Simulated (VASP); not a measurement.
# Si3B (P-6m2) in VASP: relaxation of cell and atoms with PBE

Aim: the relaxation of cell and atoms of Si3B with PBE.

Program: VASP 6.6.1. These are calculated values, not measurements. Logs are shortened: lines on timing, memory, paths and dates and some standing lists are left out, and cuts for length are marked.

## 1. The cell of the first run

The structure is hexagonal, space group P-6m2 (No. 187). The conventional cell has a = 4.608 Å, b = 4.608 Å, c = 3.057 Å, α = 90.00°, β = 90.00°, γ = 120.00°. Si (site symmetry mm2) has 2 B at 1.89 Å and 2 Si at 1.93 Å within 2.5 Å. B (site symmetry -6m2) has 6 Si at 1.89 Å within 2.5 Å.

The cell was generated, and may not be a known phase.

## 2. Relaxation of cell and atoms, PBE

INCAR reads:

```
SYSTEM = Si3B
PREC = Accurate ; ENCUT = 500
EDIFF = 1E-7 ; ISMEAR = 0
SIGMA = 0.2 ; LREAL = .False.
LASPH = .True. ; NELM = 120
ALGO = Normal ; ISIF = 3
LWAVE = .False. ; LCHARG = .False.
GGA = PE ; IBRION = 2
NSW = 36 ; EDIFFG = -0.08
GGA_COMPAT = .False. ; NELMIN = 4
```

KPOINTS reads:

```
Automatic mesh
0
Gamma
  5 5 6
  0 0 0
```

POSCAR reads:

```
Si3B
1.0
    4.6081094600      0.0000000000      0.0000000000
   -2.3040547300      3.9907398500      0.0000000000
    0.0000000000      0.0000000000      3.0566283300
Si B
3 1
Direct
    0.1939732200      0.8060267800      0.0000000000
    0.1939732200      0.3879464500      0.0000000000
    0.6120535500      0.8060267800      0.0000000000
    0.3333333300      0.6666666700      0.5000000000
```

Potentials or basis: VASP PAW PBE potentials, release 64 (Si, B).

Run with:

```bash
$ cat potpaw_PBE.64/Si/POTCAR potpaw_PBE.64/B/POTCAR > POTCAR
$ mpirun -np 1 vasp_std > vasp.out
```

OUTCAR:

```text
SYSTEM = Si3B
   PREC = Accurate
   ENCUT = 500
   EDIFF = 1E-7
   ISMEAR = 0
   LREAL = .False.
   LASPH = .True.
   NELM = 120
   ISIF = 3
   GGA = PE
   IBRION = 2
   NSW = 36
   EDIFFG = -0.08
   NELMIN = 4

 ion  position               nearest neighbor table
   1  0.194  0.806  0.000-   4 1.89   4 1.89   2 1.93   3 1.93   2 2.68   3 2.68
   2  0.194  0.388  0.000-   4 1.89   4 1.89   1 1.93   3 1.93   1 2.68   3 2.68
   3  0.612  0.806  0.000-   4 1.89   4 1.89   2 1.93   1 1.93   2 2.68   1 2.68
   4  0.333  0.667  0.500-   2 1.89   2 1.89   3 1.89   3 1.89   1 1.89   1 1.89

  LATTYP: Found a hexagonal cell.
 ALAT       =     4.6081094600
 C/A-ratio  =     0.6633150442

  Lattice vectors:

 A1 = (   4.6081094600,   0.0000000000,   0.0000000000)
 A2 = (  -2.3040547300,   3.9907398500,   0.0000000000)
 A3 = (   0.0000000000,   0.0000000000,   3.0566283300)

Analysis of symmetry for initial positions (statically):
=====================================================================
 Subroutine PRICEL returns:
 Original cell was already a primitive cell.

 Routine SETGRP: Setting up the symmetry group for a
 hexagonal supercell.

 Subroutine GETGRP returns: Found 12 space group operations
 (whereof 12 operations were pure point group operations)
 out of a pool of 24 trial point group operations.

The static configuration has the point symmetry D_3h.

Analysis of symmetry for dynamics (positions and initial velocities):
=====================================================================
 Subroutine PRICEL returns:
 Original cell was already a primitive cell.

 Routine SETGRP: Setting up the symmetry group for a
 hexagonal supercell.

 Subroutine GETGRP returns: Found 12 space group operations
 (whereof 12 operations were pure point group operations)
 out of a pool of 24 trial point group operations.

The dynamic configuration has the point symmetry D_3h.

 Subroutine INISYM returns: Found 12 space group operations
 (whereof 12 operations are pure point group operations),
 and found     1 'primitive' translations

----------------------------------------------------------------------------------------

                                     Primitive cell

  volume of cell :      56.2107

  direct lattice vectors                    reciprocal lattice vectors
     4.608109460  0.000000000  0.000000000     0.217008734  0.125290051  0.000000000
    -2.304054730  3.990739850  0.000000000     0.000000000  0.250580102  0.000000000
     0.000000000  0.000000000  3.056628330     0.000000000  0.000000000  0.327157865

  length of vectors
     4.608109460  4.608109455  3.056628330     0.250580102  0.250580102  0.327157865

  position of ions in fractional coordinates (direct lattice)
     0.193973220  0.806026780  0.000000000
     0.193973220  0.387946450  0.000000000
     0.612053550  0.806026780  0.000000000
     0.333333330  0.666666670  0.500000000

  ion indices of the primitive-cell ions
   primitive index   ion index
                 1           1
                 2           2
                 3           3
                 4           4

----------------------------------------------------------------------------------------

 KPOINTS: Automatic mesh

Automatic generation of k-mesh.
 Grid dimensions read from file:
 generate k-points for:    5    5    6

 Generating k-lattice:

  Cartesian coordinates                     Fractional coordinates (reciprocal lattice)
     0.043401747  0.025058010  0.000000000     0.200000000  0.000000000  0.000000000
     0.000000000  0.050116020  0.000000000     0.000000000  0.200000000  0.000000000
     0.000000000  0.000000000  0.054526311     0.000000000  0.000000000  0.166666667

  Length of vectors
     0.050116020  0.050116020  0.054526311

  Shift w.r.t. Gamma in fractional coordinates (k-lattice)
     0.000000000  0.000000000  0.000000000

 Subroutine IBZKPT returns following result:
 ===========================================

 Found     20 irreducible k-points:

 Following reciprocal coordinates:
            Coordinates               Weight
  0.000000  0.000000  0.000000      1.000000
  0.200000  0.000000  0.000000      6.000000
  0.400000  0.000000  0.000000      6.000000
  0.200000  0.200000  0.000000      6.000000
  0.400000  0.200000  0.000000      6.000000
  0.000000  0.000000  0.166667      2.000000
[... 12 lines left out ...]
  0.200000  0.200000  0.500000      6.000000
  0.400000  0.200000  0.500000      6.000000
   k-points           NKPTS =     20   k-points in BZ     NKDIM =     20   number of bands    NBANDS=     11
   number of dos      NEDOS =    301   number of ions     NIONS =      4
   total plane-waves  NPLWV =  31104
   dimension x,y,z NGX =    36 NGY =   36 NGZ =   24
   dimension x,y,z NGXF=    72 NGYF=   72 NGZF=   48
   ions per type =               3   1
   NGX,Y,Z   is equivalent  to a cutoff of  12.99, 12.99, 13.05 a.u.
   NGXF,Y,Z  is equivalent  to a cutoff of  25.98, 25.98, 26.11 a.u.
 SYSTEM =  Si3B
   PREC   = accura    normal or accurate (medium, high low for compatibility)
   ISTART =      0    job   : 0-new  1-cont  2-samecut
   ICHARG =      2    charge: 1-file 2-atom 10-const
   ISPIN  =      1    spin polarized calculation?
   LNONCOLLINEAR =      F non collinear calculations
   LSORBIT =      F    spin-orbit coupling
   LASPH  =      T    aspherical Exc in radial PAW
   ENCUT  =  500.0 eV  36.75 Ry    6.06 a.u.   8.40  8.40  5.57*2*pi/ulx,y,z
   NELM   =    120;   NELMIN=  4; NELMDL= -5     # of ELM steps
   EDIFF  = 0.1E-06   stopping-criterion for ELM
   LREAL  =      F    real-space projection
   EDIFFG = -.8E-01   stopping-criterion for IOM
   NSW    =     36    number of steps for IOM
   IBRION =      2    ionic relax: 0-MD 1-quasi-New 2-CG
   NFREE  =      1    steps in history (QN), initial steepest desc. (CG)
   ISIF   =      3    stress and relaxation
   ISYM   =      2    0-nonsym 1-usesym 2-fastsym
   POTIM  = 0.5000    time-step for ionic-motion
   TEBEG  =    0.0;   TEEND  =   0.0 temperature during run
   PSTRESS=    0.0 pullay stress
   NELECT =      15.0000    total number of electrons
   NUPDOWN=      -1.0000    fix difference up-down
   EMIN   =  10.00;   EMAX   =-10.00  energy-range for DOS
   EFERMI =   0.00;   METHOD = LEGACY
   ISMEAR =     0;   SIGMA  =   0.20  broadening in eV -4-tet -1-fermi 0-gaus
   EFERMI_NEDOS =   21; number of points for ismear=-14 and -15
   IALGO  =     38    algorithm
   IMIX   =      4    mixing-type and parameters
     AMIX     =   0.40;   BMIX     =  1.00
     AMIX_MAG =   1.60;   BMIX_MAG =  1.00
  volume/ion in A,a.u.               =      14.05        94.83
  Fermi-wavevector in a.u.,A,eV,Ry     =   1.053980  1.991733 15.114352  1.110874
  Thomas-Fermi vector in A             =   2.189122
   LORBIT       =      0    0 simple, 1 ext, 2 COOP (PROOUT), +10 PAW based schemes
   GGA     = PE    functional components
   LHFCALC =     F    Hartree Fock is set to
   AEXX    =    0.0000 exact exchange contribution
   IVDW    =     0    specifies the selected vdW correction
   LEPSILON=     F    determine dielectric tensor
   LRPA    =     F    only Hartree local field effects (RPA)
 conjugate gradient relaxation of ions
 non-spin polarized calculation
 Gauss-broadening in eV      SIGMA  =   0.20
  energy-cutoff  :      500.00
  volume of cell :       56.21
 maximum number of plane-waves:      1456
 NGX is ok and might be reduce to    36

--------------------------------------- Ionic step        1  -------------------------------------------

 number of electron      15.0000001 magnetization

 Free energy of the ion-electron system (eV)
  ---------------------------------------------------
  ext. energy  EPLUGINS =         0.00000000
  ---------------------------------------------------
  free energy    TOTEN  =       -14.06970423 eV

  energy without entropy =      -14.02745493  energy(sigma->0) =      -14.04857958

 E-fermi :   7.8295     XC(G=0): -10.1533

 val. band max:        7.7984602031   @ k =   0.2000   0.0000   0.0000
 cond. band min:       7.8366754979   @ k =   0.4000   0.2000   0.5000
 fundamental gap:      0.0382152947
 Fermi energy:         7.8294659130

 k-point     1 :       0.0000    0.0000    0.0000
  band No.  band energies     occupation
      1      -9.1590      2.00000
      2      -0.0625      2.00000
      3      -0.0625      2.00000
      4       0.4472      2.00000
      5       1.2816      2.00000
      6       5.0066      2.00000
      7       5.0066      2.00000
      8       7.7240      1.54408
      9       9.3804      0.00000
     10      13.1791      0.00000
     11      13.1791      0.00000
[... 299 lines left out ...]
  energy  without entropy=      -14.0274549290  energy(sigma->0) =      -14.04857958

--------------------------------------- Ionic step        2  -------------------------------------------

 number of electron      15.0000001 magnetization

 E-fermi :   1.3281     XC(G=0):  -7.2974

 val. band max:        1.2890541565   @ k =   0.2000   0.0000   0.1667
 cond. band min:       1.3303772567   @ k =   0.2000   0.0000   0.0000
 fundamental gap:      0.0413231002
 Fermi energy:         1.3281037653

 k-point     1 :       0.0000    0.0000    0.0000
  band No.  band energies     occupation
      1     -12.2056      2.00000
      2      -4.4403      2.00000
      3      -4.3869      2.00000
      4      -4.3869      2.00000
      5      -0.9424      2.00000
      6      -0.0526      2.00000
      7      -0.0526      2.00000
      8       0.6336      2.00000
      9       5.3011      0.00000
     10       5.4661      0.00000
     11       5.4661      0.00000
[... 527 lines left out ...]
  energy  without entropy=      -21.0051869392  energy(sigma->0) =      -21.01199259

--------------------------------------- Ionic step        9  -------------------------------------------

 number of electron      15.0000001 magnetization

 Free energy of the ion-electron system (eV)
  ---------------------------------------------------
  ext. energy  EPLUGINS =         0.00000000
  ---------------------------------------------------
  free energy    TOTEN  =       -21.02013757 eV

  energy without entropy =      -21.00640678  energy(sigma->0) =      -21.01327218

 E-fermi :   6.1180     XC(G=0):  -9.6909

 val. band max:        6.0241753546   @ k =   0.2000   0.0000   0.3333
 cond. band min:       6.3396166135   @ k =   0.0000   0.0000   0.3333
 fundamental gap:      0.3154412589
 Fermi energy:         6.1180167134

 k-point     1 :       0.0000    0.0000    0.0000
  band No.  band energies     occupation
      1      -7.5241      2.00000
      2      -1.7206      2.00000
      3      -0.7015      2.00000
      4      -0.7015      2.00000
      5       2.7350      2.00000
      6       2.7350      2.00000
      7       4.5211      2.00000
      8       7.6554      0.00000
      9       9.5259      0.00000
     10      11.6468      0.00000
     11      12.4176      0.00000
[... 295 lines left out ...]
  FREE ENERGIE OF THE ION-ELECTRON SYSTEM (eV)
  ---------------------------------------------------
  free  energy   TOTEN  =       -21.0201375702 eV

  energy  without entropy=      -21.0064067807  energy(sigma->0) =      -21.01327218

 reached required accuracy - stopping structural energy minimisation
```

Wall time 89 s (1 thread of Intel Xeon 8481C, shared host); peak memory 0.17 GiB.

Results:

- Free energy: -21.0201 eV
- Relaxed volume: 16.48 Å³/atom
- Relaxed cell: a = 5.008 Å, b = 5.008 Å, c = 3.034 Å, α = 90.00°, β = 90.00°, γ = 120.00°
- Space group after relaxing (to 0.1 Å): P-6m2 (No. 187)
- Pressure after relaxing: 0.0 GPa
- Largest force after relaxing: 0.048 eV/Å
- Band gap on the k mesh: zero (an odd number of electrons rules out a gap without spin polarisation)

Forces in eV/Å, atoms in the order of the input:
```
Si  -0.041  0.024  0.000
Si   0.000 -0.048  0.000
Si   0.041  0.024  0.000
B    0.000  0.000  0.000
```

Stress tensor (GPa, compression positive):
```
-0.14  0.00  0.00
 0.00 -0.14  0.00
 0.00  0.00  0.13
```

Final structure:
```cif
data_structure
_symmetry_space_group_name_H-M 'P 1'
_symmetry_Int_Tables_number 1
_cell_length_a 5.0083
_cell_length_b 5.0083
_cell_length_c 3.0340
_cell_angle_alpha 90.000
_cell_angle_beta 90.000
_cell_angle_gamma 120.000
_cell_volume 65.91
loop_
_atom_site_label
_atom_site_type_symbol
_atom_site_fract_x
_atom_site_fract_y
_atom_site_fract_z
_atom_site_occupancy
Si1 Si 0.16229 0.83771 0.00000 1
Si2 Si 0.16229 0.32458 0.00000 1
Si3 Si 0.67542 0.83771 0.00000 1
B1 B 0.33333 0.66667 0.50000 1
```

Levels at points of the mesh, in eV from the Fermi level:
| k point | band 3 | band 4 | band 5 | band 6 | band 7 | band 8 | band 9 | band 10 | band 11 |
| --- | --- | --- | --- | --- | --- | --- | --- | --- | --- |
| (0.00, 0.00, 0.00) | -6.82 | -6.82 | -3.38 | -3.38 | -1.60 | 1.54 | 3.41 | 5.53 | 6.30 |
| (0.00, 0.00, 0.50) | -6.23 | -3.25 | -3.25 | -2.92 | -2.92 | -1.32 | -1.32 | -1.02 | 3.07 |

Caveat: the volume moved by over 15 % at a fixed basis, so the end points are rough; an odd number of electrons without spin polarisation forces a metal; a magnetic or distorted state may lie lower; the relaxation stopped at a loose force limit of 0.08 eV/Å, so its end isn't a converged minimum.

The gap in the log of VASP goes by the Fermi energy; the results here count the filled bands.